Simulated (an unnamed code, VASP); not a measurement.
# Two plane-wave programs on MoS2

```
CELL_PARAMETERS angstrom
3.17302 0.00000 0.00000
-1.58651 2.74792 0.00000
0.00000 0.00000 11.93846
ATOMIC_POSITIONS crystal
Mo 0.33333 0.66667 0.25000
Mo 0.66667 0.33333 0.75000
S 0.66667 0.33333 0.37978
S 0.66667 0.33333 0.12022
S 0.33333 0.66667 0.87978
S 0.33333 0.66667 0.62022
```

Change from the starting cell: uniaxial_z strain -4.0%.

Alike in both runs: task single point; functional r2SCAN; k mesh 12 × 12 × 2; no spin polarisation.

|  | VASP | unnamed code |
| --- | --- | --- |
| version | VASP 6.6.1 | unnamed code |
| potentials or method | VASP PAW PBE potentials, release 64 (Mo_sv, S) | plane waves, PAW |
| plane-wave cutoff (eV) | 520 | 500 |
| occupations | gaussian, width 0.01 eV | fixed |
| valence electrons in the cell | 52 | 52 |

The unnamed code gave:

```
gap on the k mesh at the Fermi level (eV)                     : 0.82
pressure (GPa)                                                : 2.6
traceless stress, the component that is largest in VASP (GPa) : 1.40
rms of the force components (eV/Å)                            : 0.027
```

Task: Which values does VASP return?

Result: gap on the k mesh at the Fermi level (eV): 0.83; pressure (GPa): 2.6; traceless stress, the component that is largest in VASP (GPa): 1.34; rms of the force components (eV/Å): 0.025.

VASP's potentials were made for PBE, not for r2SCAN. Atom by atom the forces differ by 0.001 eV/Å (rms over components).

Time and hardware:

|  | VASP | unnamed code |
| --- | --- | --- |
| wall time | not given | 7.2 s |
| run on | 1 core | 2 threads |
| processor | AMD EPYC 7R13 | AMD EPYC 7R13 (Zen 3) |
| launch command | `mpirun -np 1 vasp_std > vasp.out` | `dft run input.yaml --threads 2 --pin off --max-ram 20275MiB --backend cpu --events-out ev --progress --plain --runs-dir out` |

Each run was timed once on a host shared with other jobs, which can slow it. A run may also have computed things that aren't shown. The unnamed code was a development build. These times show the scale of the cost.
